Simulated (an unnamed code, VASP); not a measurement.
# Ag in VASP and in the unnamed code

The input INCAR:

```
  ALGO = Normal
  EDIFF = 1E-7
  EDIFFG = -0.025
  ENCUT = 500
  GGA = PE
  GGA_COMPAT = F
  IBRION = 2
  ISIF = 3
  ISMEAR = 0
  LASPH = T
  LCHARG = F
  LREAL = F
  LWAVE = F
  NELM = 120
  NELMIN = 4
  NSW = 90
  PREC = Accurate
  SIGMA = 0.1
```

KPOINTS

```
k-points
0
Gamma
  14 14 14
```

The input POSCAR:

```
Ag
1.0
    0.0000000000      2.0794746111      2.0794746111
    2.0794746111      0.0000000000      2.0794746111
    2.0794746111      2.0794746111      0.0000000000
Ag
1
Direct
    0.0000000000      0.0000000000      0.0000000000
```

Input for the unnamed code:

```yaml
crystal:
  lattice:
    - [0.0, 2.0794746111, 2.0794746111]
    - [2.0794746111, 0.0, 2.0794746111]
    - [2.0794746111, 2.0794746111, 0.0]
  atoms:
    - { symbol: Ag, position: [0.0, 0.0, 0.0] }
basis:
  ecutwfc: 420
kpoints:
  mp_grid: { grid: [14, 14, 14] }
hamiltonian:
  xc: pbe
scf:
  occupations: { method: gaussian, width: 0.1 }
output:
  forces: true
  stress: true
  eigenvalues: true
relax:
  adjacent_minimum: "off"
  f_tol: 0.025
  max_steps: 70
  cell: { stress_tol: 0.12 }
```

Alike in both runs: task relaxation of cell and atoms; functional PBE; k mesh 14 × 14 × 14; occupations gaussian, width 0.1 eV; no spin polarisation.

```csv
,VASP,unnamed code
version,VASP 6.6.1,unnamed code
potentials or method,"VASP PAW PBE potentials, release 64 (Ag)","scalar-relativistic, plane waves, PAW"
plane-wave cutoff (eV),500,420
valence electrons in the cell,11,19
```

VASP gave:

* gap on the k mesh at the Fermi level, each at its own relaxed structure (eV): none
* relaxed volume (Å³/atom): 17.83
* relaxed length of the cell vector where the two differ most in proportion (Å): 2.932

Q: What did the unnamed code give for the same quantities?

A: gap on the k mesh at the Fermi level, each at its own relaxed structure (eV): none; relaxed volume (Å³/atom): 17.84; relaxed length of the cell vector where the two differ most in proportion (Å): 2.933.

A gap of «none» marks a metal or a gap that the smearing closes. VASP's potentials hold 11 valence electrons a cell and the unnamed code's 19, so a difference there can come from the potentials and not from the codes.

Time and hardware:

- unnamed code: 2.7 s of wall time on 2 threads of an Arm Neoverse V2, started by `dft run input.yaml --threads 2 --pin off --max-ram 5120MiB --backend cpu --events-out ev --progress --plain --runs-dir out`.

Each run was timed once on a shared host, so it is rough. The unnamed code's time covers its whole relaxation, of 4 steps. The unnamed code was a development build. These times show the scale of the cost.
